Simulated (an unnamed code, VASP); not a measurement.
Two plane-wave programs on Al2Cu

Contents of INCAR:

```
PREC = Accurate
ENCUT = 520
EDIFF = 1E-6
ISMEAR = 0
SIGMA = 0.15
LREAL = False
LASPH = True
NELM = 80
ALGO = Fast
ISIF = 2
LWAVE = False
LCHARG = False
GGA = PE
NBANDS = 16
```

The input KPOINTS:

```
Automatic mesh
0
Gamma
  10 10 14
```

POSCAR

```
Al2Cu
1.0
    4.2173000000      0.0000000000      0.0000000000
    0.0000000000      4.2173000000      0.0000000000
    0.0000000000      0.0000000000      3.0386000000
Al Cu
2 1
Direct
    0.5000000000      0.0000000000      0.5000000000
    0.0000000000      0.5000000000      0.5000000000
    0.0000000000      0.0000000000      0.0000000000
```

Input for the unnamed code:

```yaml
crystal:
  lattice:
    - [4.2173, 0.0, 0.0]
    - [0.0, 4.2173, 0.0]
    - [0.0, 0.0, 3.0386]
  atoms:
    - { symbol: Al, position: [0.5, 0.0, 0.5] }
    - { symbol: Al, position: [0.0, 0.5, 0.5] }
    - { symbol: Cu, position: [0.0, 0.0, 0.0] }
basis:
  ecutwfc: 520.0
kpoints:
  mp_grid: { grid: [10, 10, 14] }
hamiltonian:
  xc: pbe
  pseudopotentials: { kind: paw, paw: { folder: soft_1 } }
scf:
  occupations: { method: gaussian, width: 0.15 }
output:
  forces: true
  stress: true
  eigenvalues: true
```

Alike in both runs: task single point; functional PBE; k mesh 10 × 10 × 14; occupations gaussian, width 0.15 eV; no spin polarisation.

|  | VASP | unnamed code |
| --- | --- | --- |
| version | VASP 6.6.1 | unnamed code |
| potentials or method | VASP PAW PBE potentials, release 64 (Al, Cu) | scalar-relativistic, plane waves, PAW |
| plane-wave cutoff (eV) | 520 | 520 |
| valence electrons in the cell | 17 | 25 |

|  | VASP | unnamed code | unnamed code less VASP |
| --- | --- | --- | --- |
| gap on the k mesh at the Fermi level (eV) | none | none | - |
| pressure (GPa) | -6.9 | -6.9 | -0.01 |
| traceless stress, the component that is largest in VASP (GPa) | -1.35 | -1.37 | -0.016 |

A gap of «none» marks a metal or a gap that the smearing closes. VASP's potentials hold 17 valence electrons a cell and the unnamed code's 25, so a difference there can come from the potentials and not from the codes.

Time and hardware:

- unnamed code: 11 s of wall time on 2 threads of an Arm Neoverse N1, started by `dft run input.yaml --threads 2 --pin off --max-ram 4096MiB --backend cpu --events-out ev --progress --plain --runs-dir out`.

Each run was timed once on a shared host, so it is rough. A run may also have computed things that aren't shown. The unnamed code was a development build.
